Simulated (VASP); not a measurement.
# FePt (P4/mmm) in VASP: notebook

Runs on FePt. Level: PBE. Tasks: single point.

Program: VASP 6.6.1. These are calculated values, not measurements. Logs are shortened: lines on timing, memory, paths and dates and some standing lists are left out, and cuts for length are marked.

## (1) The cell of the first run

Symmetry: P4/mmm, No. 123, tetragonal system. The conventional cell has a = 2.770 Å, b = 2.770 Å, c = 3.803 Å, α = 90.00°, β = 90.00°, γ = 90.00°. Within 3.6 Å of Fe (site symmetry 4/mmm) lie 8 Pt at 2.73 Å and 4 Fe at 2.77 Å. Pt (site symmetry 4/mmm) has 8 Fe at 2.73 Å and 4 Pt at 2.77 Å within 3.6 Å.

## (2) Single point, PBE, collinear spin, ferromagnetic start (14.59 Å³/atom)

The input, INCAR:

```
PREC = Accurate
ENCUT = 520
EDIFF = 1E-7
ISMEAR = 0
SIGMA = 0.05
LREAL = False
LASPH = True
NELM = 150
ALGO = Normal
ISIF = 2
LWAVE = False
LCHARG = True
ISPIN = 2
MAGMOM = 3.35 0
LORBIT = 11
LMAXMIX = 4
GGA = PE
LELF = True
LVHAR = True
NBANDS = 20
```

The input, KPOINTS:

```
Automatic mesh
0
Gamma
  12 12 10
```

The input, POSCAR:

```
FePt
1.0
    2.7701615238      0.0000000000      0.0000000000
    0.0000000000      2.7701615238      0.0000000000
    0.0000000000      0.0000000000      3.8026794003
Fe Pt
1 1
Direct
    0.5000000000      0.5000000000      0.5000000000
    0.0000000000      0.0000000000      0.0000000000
```

Potentials or basis: VASP PAW PBE potentials, release 64 (Fe, Pt).

On the command line:

```console
cat potpaw_PBE.64/Fe/POTCAR potpaw_PBE.64/Pt/POTCAR > POTCAR
mpirun -np 1 vasp_std > vasp.out
```

OUTCAR:

```text
PREC = Accurate
   ENCUT = 520
   EDIFF = 1E-7
   ISMEAR = 0
   LREAL = False
   LASPH = True
   NELM = 150
   ISIF = 2
   ISPIN = 2
   LORBIT = 11
   GGA = PE

 ion  position               nearest neighbor table
   1  0.500  0.500  0.500-   2 2.73   2 2.73   2 2.73   2 2.73   2 2.73   2 2.73   2 2.73   2 2.73

   2  0.000  0.000  0.000-   1 2.73   1 2.73   1 2.73   1 2.73   1 2.73   1 2.73   1 2.73   1 2.73

  LATTYP: Found a simple tetragonal cell.
 ALAT       =     2.7701615238
 C/A-ratio  =     1.3727284014

  Lattice vectors:

 A1 = (   2.7701615238,   0.0000000000,   0.0000000000)
 A2 = (   0.0000000000,   2.7701615238,   0.0000000000)
 A3 = (   0.0000000000,   0.0000000000,   3.8026794003)

Analysis of symmetry for initial positions (statically):
=====================================================================
 Subroutine PRICEL returns:
 Original cell was already a primitive cell.

 Routine SETGRP: Setting up the symmetry group for a
 simple tetragonal supercell.

 Subroutine GETGRP returns: Found 16 space group operations
 (whereof 16 operations were pure point group operations)
 out of a pool of 16 trial point group operations.

The static configuration has the point symmetry D_4h.

Analysis of symmetry for dynamics (positions and initial velocities):
=====================================================================
 Subroutine PRICEL returns:
 Original cell was already a primitive cell.

 Routine SETGRP: Setting up the symmetry group for a
 simple tetragonal supercell.

 Subroutine GETGRP returns: Found 16 space group operations
 (whereof 16 operations were pure point group operations)
 out of a pool of 16 trial point group operations.

The dynamic configuration has the point symmetry D_4h.

Analysis of structural, dynamic, and magnetic symmetry:
=====================================================================
 Subroutine PRICEL returns:
 Original cell was already a primitive cell.

 Routine SETGRP: Setting up the symmetry group for a
 simple tetragonal supercell.

 Subroutine GETGRP returns: Found 16 space group operations
 (whereof 16 operations were pure point group operations)
 out of a pool of 16 trial point group operations.

The overall configuration has the point symmetry D_4h.

 Subroutine INISYM returns: Found 16 space group operations
 (whereof 16 operations are pure point group operations),
[... 115 lines left out ...]
     AMIX     =   0.40;   BMIX     =  1.00
     AMIX_MAG =   1.60;   BMIX_MAG =  1.00
  volume/ion in A,a.u.               =      14.59        98.46
  Fermi-wavevector in a.u.,A,eV,Ry     =   1.393581  2.633487 26.423458  1.942069
  Thomas-Fermi vector in A             =   2.517214
   LORBIT       =     11    0 simple, 1 ext, 2 COOP (PROOUT), +10 PAW based schemes
   GGA     = PE    functional components
   LHFCALC =     F    Hartree Fock is set to
   AEXX    =    0.0000 exact exchange contribution
   IVDW    =     0    specifies the selected vdW correction
   LEPSILON=     F    determine dielectric tensor
   LRPA    =     F    only Hartree local field effects (RPA)
 spin polarized calculation
 Gauss-broadening in eV      SIGMA  =   0.05
  energy-cutoff  :      520.00
  volume of cell :       29.18
 maximum number of plane-waves:       806
 NGX is ok and might be reduce to    24

 number of electron      17.9999994 magnetization       3.4107720

 Free energy of the ion-electron system (eV)
  ---------------------------------------------------
  ext. energy  EPLUGINS =         0.00000000
  ---------------------------------------------------
  free energy    TOTEN  =       -14.77495013 eV

  energy without entropy =      -14.77265439  energy(sigma->0) =      -14.77380226

 E-fermi :   7.9419     XC(G=0): -12.7374

 val. band max:        7.9407383304   @ k =   0.2500   0.2500   0.2000
 cond. band min:       7.9503034867   @ k =   0.5000   0.1667   0.4000
 fundamental gap:      0.0095651563
 Fermi energy:         7.9419012314

 spin component 1

 k-point     1 :       0.0000    0.0000    0.0000
  band No.  band energies     occupation
      1      -1.2018      1.00000
      2       1.9826      1.00000
      3       2.1978      1.00000
      4       4.6131      1.00000
      5       4.6131      1.00000
      6       5.0234      1.00000
[... 541 lines left out ...]
     19      27.8579      0.00000
     20      28.0436      0.00000

 [... further k-points ...]

 spin component 2

 k-point     1 :       0.0000    0.0000    0.0000
  band No.  band energies     occupation
      1      -1.0630      1.00000
      2       2.6021      1.00000
      3       2.6123      1.00000
      4       5.7727      1.00000
      5       5.7727      1.00000
      6       7.2440      1.00000
[... 541 lines left out ...]
     19      28.2188      0.00000
     20      28.4025      0.00000

 [... further k-points ...]

------------------------ aborting loop because EDIFF is reached ----------------------------------------

  FORCE on cell =-STRESS in cart. coord.  units (eV):
  Direction    XX          YY          ZZ          XY          YZ          ZX
  --------------------------------------------------------------------------------------
  -------------------------------------------------------------------------------------
  Total       -1.3221914     -1.3221914     -1.2864314      0.0000000     -0.0000000      0.0000000
  in kB      -72.5947176    -72.5947176    -70.6313212      0.0000000     -0.0000000      0.0000000
  external PRESSURE =     -71.9402522 kB  Pullay stress =       0.0000000 kB

 VOLUME and BASIS-vectors are now :
 -----------------------------------------------------------------------------
  energy-cutoff  :      520.00
  volume of cell :       29.18
      direct lattice vectors                 reciprocal lattice vectors
     2.770161524  0.000000000  0.000000000     0.360989780  0.000000000  0.000000000
     0.000000000  2.770161524  0.000000000     0.000000000  0.360989780  0.000000000
     0.000000000  0.000000000  3.802679400     0.000000000  0.000000000  0.262972471

 POSITION                                       TOTAL-FORCE (eV/Angst)
 -----------------------------------------------------------------------------------
      1.38508      1.38508      1.90134         0.000000      0.000000      0.000000
      0.00000      0.00000      0.00000         0.000000      0.000000      0.000000
 -----------------------------------------------------------------------------------
    total drift:                                0.000000      0.000000     -0.000000

  FREE ENERGIE OF THE ION-ELECTRON SYSTEM (eV)
  ---------------------------------------------------
  free  energy   TOTEN  =       -14.7749501271 eV

  energy  without entropy=      -14.7726543881  energy(sigma->0) =      -14.77380226

 total charge

# of ion       s       p       d       tot
------------------------------------------
    1        0.392   0.410   6.072   6.874
    2        0.688   0.601   8.025   9.314
--------------------------------------------------
tot          1.080   1.011  14.097  16.188

 magnetization (x)

# of ion       s       p       d       tot
------------------------------------------
    1        0.007  -0.006   3.044   3.045
    2       -0.023  -0.062   0.437   0.351
--------------------------------------------------
tot         -0.016  -0.069   3.480   3.395
```

Wall time 2.1 min (1 thread of Intel Xeon Platinum 8488C (Sapphire Rapids), shared host); peak memory 0.28 GiB.

Results:

```yaml
Free_energy: -14.7750 eV
Pressure: -7.2 GPa
Net_moment: 3.41 μB per cell
Site_moments: Fe +3.04; Pt +0.35 μB
Valence_electrons_inside_the_program's_atomic_spheres: Fe 6.87; Pt 9.31
```

Stress tensor (GPa, compression positive):
```
-7.26  0.00  0.00
 0.00 -7.26  0.00
 0.00  0.00 -7.06
```

Levels at points of the mesh, in eV from the Fermi level:
Spin up:
```tsv
k point	band 7	band 8	band 9	band 10	band 11	band 12	band 13	band 14	band 15	band 16
(0.00, 0.00, 0.00)	-2.20	-2.02	-0.57	-0.53	-0.53	2.18	9.01	11.36	11.36	17.08
(0.50, 0.00, 0.00)	-2.60	-2.49	-2.25	-1.54	-0.05	1.85	10.04	10.05	11.82	12.56
(0.50, 0.50, 0.00)	-0.66	-0.66	-0.66	0.46	1.63	1.63	7.09	9.36	10.57	11.99
(0.00, 0.00, 0.50)	-2.40	-2.40	-2.02	-2.02	-2.00	-0.81	15.31	15.35	15.71	15.71
(0.50, 0.00, 0.50)	-1.39	-0.98	-0.64	-0.52	-0.49	-0.37	4.29	6.25	16.08	16.39
(0.50, 0.50, 0.50)	-2.44	-1.69	-1.25	0.47	6.56	6.56	7.29	7.91	8.02	8.08
```
Spin down:
| k point | band 5 | band 6 | band 7 | band 8 | band 9 | band 10 |
| --- | --- | --- | --- | --- | --- | --- |
| (0.00, 0.00, 0.00) | -2.17 | -0.70 | -0.70 | 0.59 | 1.58 | 1.58 |
| (0.50, 0.00, 0.00) | -2.26 | -1.28 | -1.03 | -0.72 | 0.59 | 0.73 |
| (0.50, 0.50, 0.00) | 0.85 | 1.17 | 1.60 | 1.64 | 1.64 | 1.65 |
| (0.00, 0.00, 0.50) | -1.76 | -1.76 | -1.24 | -0.54 | 0.25 | 0.49 |
| (0.50, 0.00, 0.50) | -2.04 | -0.39 | -0.34 | -0.27 | 0.85 | 1.42 |
| (0.50, 0.50, 0.50) | -1.41 | -1.19 | -1.19 | 0.82 | 0.86 | 1.65 |

Caveat: the cell stands under tension; spin-orbit coupling is left out, which moves the levels of the heavy elements.

## (3) Single point, PBE, collinear spin, ferromagnetic start (15.01 Å³/atom)

This run uses another cell than the first one, of 15.01 Å³/atom.

The input, INCAR:

```
SYSTEM = FePt
ALGO = Fast
EDIFF = 1E-7
ENCUT = 520
GGA = PE
ISIF = 2
ISMEAR = 0
ISPIN = 2
LASPH = .True.
LCHARG = .False.
LMAXMIX = 4
LORBIT = 11
LREAL = .False.
LWAVE = .False.
MAGMOM = 3.39 0
NBANDS = 20
NELM = 150
PREC = Accurate
SIGMA = 0.05
```

The input, KPOINTS:

```
k-points
0
Gamma
  12 12 10
  0 0 0
```

The input, POSCAR:

```
FePt
1.0
    2.7965456024      0.0000000000      0.0000000000
    0.0000000000      2.7965456024      0.0000000000
    0.0000000000      0.0000000000      3.8388975744
Fe Pt
1 1
Direct
    0.5000000000      0.5000000000      0.5000000000
    0.0000000000      0.0000000000      0.0000000000
```

Potentials or basis: VASP PAW PBE potentials, release 64 (Fe, Pt).

On the command line:

```console
cat potpaw_PBE.64/Fe/POTCAR potpaw_PBE.64/Pt/POTCAR > POTCAR
mpirun -np 1 vasp_std > vasp.out
```

OUTCAR:

```text
SYSTEM = FePt
   EDIFF = 1E-7
   ENCUT = 520
   GGA = PE
   ISIF = 2
   ISMEAR = 0
   ISPIN = 2
   LASPH = .True.
   LORBIT = 11
   LREAL = .False.
   NELM = 150
   PREC = Accurate

 ion  position               nearest neighbor table
   1  0.500  0.500  0.500-   2 2.76   2 2.76   2 2.76   2 2.76   2 2.76   2 2.76   2 2.76   2 2.76

   2  0.000  0.000  0.000-   1 2.76   1 2.76   1 2.76   1 2.76   1 2.76   1 2.76   1 2.76   1 2.76

  LATTYP: Found a simple tetragonal cell.
 ALAT       =     2.7965456024
 C/A-ratio  =     1.3727284015

  Lattice vectors:

[... 1322 lines left out ...]

 VOLUME and BASIS-vectors are now :
 -----------------------------------------------------------------------------
  energy-cutoff  :      520.00
  volume of cell :       30.02
      direct lattice vectors                 reciprocal lattice vectors
     2.796545602  0.000000000  0.000000000     0.357584013  0.000000000  0.000000000
     0.000000000  2.796545602  0.000000000     0.000000000  0.357584013  0.000000000
     0.000000000  0.000000000  3.838897574     0.000000000  0.000000000  0.260491451

 POSITION                                       TOTAL-FORCE (eV/Angst)
 -----------------------------------------------------------------------------------
      1.39827      1.39827      1.91945         0.000000      0.000000      0.000000
      0.00000      0.00000      0.00000         0.000000      0.000000      0.000000
 -----------------------------------------------------------------------------------
    total drift:                                0.000000      0.000000     -0.000000

  FREE ENERGIE OF THE ION-ELECTRON SYSTEM (eV)
  ---------------------------------------------------
  free  energy   TOTEN  =       -14.7253556179 eV

  energy  without entropy=      -14.7231018626  energy(sigma->0) =      -14.72422874

 total charge

# of ion       s       p       d       tot
------------------------------------------
    1        0.383   0.389   6.053   6.825
    2        0.674   0.569   8.012   9.256
--------------------------------------------------
tot          1.057   0.958  14.065  16.080

 magnetization (x)

# of ion       s       p       d       tot
------------------------------------------
    1        0.008  -0.007   3.076   3.078
    2       -0.024  -0.062   0.430   0.344
--------------------------------------------------
tot         -0.016  -0.068   3.507   3.422
```

OSZICAR:

```text
N       E                     dE             d eps       ncg     rms          rms(c)
DAV:   1     0.962798537195E+02    0.96280E+02   -0.79607E+03 13728   0.959E+02
DAV:   2    -0.121315705622E+02   -0.10841E+03   -0.95064E+02 13840   0.215E+02
DAV:   3    -0.162159180822E+02   -0.40843E+01   -0.39693E+01 15604   0.479E+01
DAV:   4    -0.162659247334E+02   -0.50007E-01   -0.49974E-01 15072   0.453E+00
DAV:   5    -0.162672640226E+02   -0.13393E-02   -0.13392E-02 15860   0.837E-01    0.151E+01
RMM:   6    -0.187733607504E+02   -0.25061E+01   -0.84491E+00 15583   0.304E+01    0.326E+01
RMM:   7    -0.148193726145E+02    0.39540E+01   -0.17567E+00 14938   0.127E+01    0.735E+00
RMM:   8    -0.147705203364E+02    0.48852E-01   -0.16482E-01 15536   0.336E+00    0.355E+00
RMM:   9    -0.147408607826E+02    0.29660E-01   -0.22214E-02 15338   0.139E+00    0.200E+00
RMM:  10    -0.147253292045E+02    0.15532E-01   -0.72166E-03 16056   0.615E-01    0.508E-01
RMM:  11    -0.147253857643E+02   -0.56560E-04   -0.16824E-03 16911   0.312E-01    0.253E-01
RMM:  12    -0.147253591175E+02    0.26647E-04   -0.44226E-04 17155   0.187E-01    0.102E-01
RMM:  13    -0.147253521425E+02    0.69751E-05   -0.10789E-04 16842   0.910E-02    0.691E-02
RMM:  14    -0.147253563097E+02   -0.41672E-05   -0.33478E-05 17606   0.450E-02    0.211E-02
RMM:  15    -0.147253560107E+02    0.29893E-06   -0.94121E-06 17823   0.214E-02    0.753E-03
RMM:  16    -0.147253557104E+02    0.30037E-06   -0.19942E-06 18361   0.882E-03    0.355E-03
RMM:  17    -0.147253555812E+02    0.12923E-06   -0.37293E-07 13819   0.424E-03    0.199E-03
RMM:  18    -0.147253556179E+02   -0.36756E-07   -0.92626E-08  8801   0.224E-03
   1 F= -.14725356E+02 E0= -.14724229E+02  d E =-.225376E-02  mag=     3.4313
```

It took 2.7 min on 1 thread of Intel Xeon Platinum 8488C (Sapphire Rapids), shared host; peak memory 0.28 GiB.

What came out:

```
Free energy                                           : -14.7254 eV
Pressure                                              : -11.7 GPa
Net moment                                            : 3.43 μB per cell
Site moments                                          : Fe +3.08; Pt +0.34 μB
Valence electrons inside the program's atomic spheres : Fe 6.83; Pt 9.26
```

Stress tensor (GPa, compression positive):
```
-11.72   0.00   0.00
  0.00 -11.72   0.00
  0.00   0.00 -11.58
```

Caveat: the cell stands under tension; spin-orbit coupling is left out, which moves the levels of the heavy elements.

## (4) Single point, PBE, collinear spin, ferromagnetic start (15.43 Å³/atom)

This run uses another cell than the first one, of 15.43 Å³/atom.

The input, INCAR:

```
SYSTEM = FePt
  PREC = Accurate
  ENCUT = 520
  EDIFF = 1E-7
  ISMEAR = 0
  SIGMA = 0.05
  LREAL = .FALSE.
  LASPH = .TRUE.
  NELM = 150
  ALGO = Normal
  ISIF = 2
  LWAVE = .FALSE.
  LCHARG = .FALSE.
  ISPIN = 2
  MAGMOM = 3.43 0
  LORBIT = 11
  LMAXMIX = 4
  GGA = PE
  NBANDS = 20
```

The input, KPOINTS:

```
Automatic mesh
0
G
  12 12 10
  0 0 0
```

The input, POSCAR:

```
FePt
1.0
    2.8244220566      0.0000000000      0.0000000000
    0.0000000000      2.8244220566      0.0000000000
    0.0000000000      0.0000000000      3.8690118055
Fe Pt
1 1
Direct
    0.5000000000      0.5000000000      0.5000000000
    0.0000000000      0.0000000000      0.0000000000
```

On the command line:

```console
cat potpaw_PBE.64/Fe/POTCAR potpaw_PBE.64/Pt/POTCAR > POTCAR
mpirun -np 1 vasp_std > vasp.out
```

It took 2.4 min on 1 thread of Intel Xeon Platinum 8488C (Sapphire Rapids), shared host; peak memory 0.28 GiB.

It converged, with:

| Item | Value |
| --- | --- |
| Free energy | -14.6544 eV |
| Pressure | -15.3 GPa |
| Net moment | 3.46 μB per cell |
| Site moments | Fe +3.11; Pt +0.35 μB |
| Valence electrons inside the program's atomic spheres | Fe 6.78; Pt 9.20 |

Stress tensor (GPa, compression positive):
```
-15.38   0.00   0.00
  0.00 -15.38   0.00
  0.00   0.00 -15.27
```

Levels at points of the mesh, in eV from the Fermi level:
Spin up:
```tsv
k point	band 7	band 8	band 9	band 10	band 11	band 12	band 13	band 14	band 15	band 16
(0.00, 0.00, 0.00)	-2.28	-2.08	-0.67	-0.67	-0.64	2.16	8.40	10.96	10.96	16.90
(0.50, 0.00, 0.00)	-2.66	-2.35	-2.34	-1.50	-0.25	1.61	9.63	9.69	11.20	11.92
(0.50, 0.50, 0.00)	-0.81	-0.81	-0.78	0.31	1.60	1.60	6.52	8.66	10.29	11.63
(0.00, 0.00, 0.50)	-2.48	-2.48	-2.12	-1.94	-1.94	-0.83	14.94	15.01	15.17	15.17
(0.50, 0.00, 0.50)	-1.54	-1.08	-0.75	-0.63	-0.41	-0.28	3.85	5.73	15.91	16.18
(0.50, 0.50, 0.50)	-2.53	-1.63	-1.43	0.32	6.26	6.26	6.84	7.30	7.67	7.67
```
Spin down:
```tsv
k point	band 3	band 4	band 5	band 6	band 7	band 8	band 9	band 10	band 11	band 12
(0.00, 0.00, 0.00)	-4.94	-2.05	-2.05	-0.71	-0.62	0.56	1.45	1.45	1.53	2.32
(0.50, 0.00, 0.00)	-3.69	-3.08	-2.13	-1.25	-0.92	-0.61	0.59	0.69	1.94	2.27
(0.50, 0.50, 0.00)	-4.26	-4.10	0.71	1.06	1.49	1.50	1.50	1.53	1.71	1.71
(0.00, 0.00, 0.50)	-4.66	-2.27	-1.69	-1.69	-1.12	-0.57	0.29	0.47	0.47	1.35
(0.50, 0.00, 0.50)	-2.50	-2.45	-1.94	-0.34	-0.28	-0.19	0.74	1.31	1.42	1.46
(0.50, 0.50, 0.50)	-4.04	-1.54	-1.37	-1.08	-1.08	0.71	0.81	1.53	6.95	6.95
```

Caveat: the cell stands under tension; spin-orbit coupling is left out, which moves the levels of the heavy elements.

## (5) The runs side by side

| cell | gap on the mesh (eV) | pressure (GPa) | moment (μB) |
| --- | --- | --- | --- |
| a = 2.770, b = 2.770, c = 3.803 Å, 2 atoms | none | -7.2 | 3.41 |
| a = 2.797, b = 2.797, c = 3.839 Å, 2 atoms | none | -11.7 | 3.43 |
| a = 2.824, b = 2.824, c = 3.869 Å, 2 atoms | none | -15.3 | 3.46 |

Alike in all rows: task single point; level PBE; potentials or basis VASP PAW PBE potentials, release 64 (Fe, Pt); spin collinear, ferromagnetic start; k mesh 12 × 12 × 10; cutoff (eV) 520; smearing gaussian 0.05 eV.

Caveats: the cell stands under tension; spin-orbit coupling is left out, which moves the levels of the heavy elements.

Absolute energies hang on the potentials; compare differences alone.
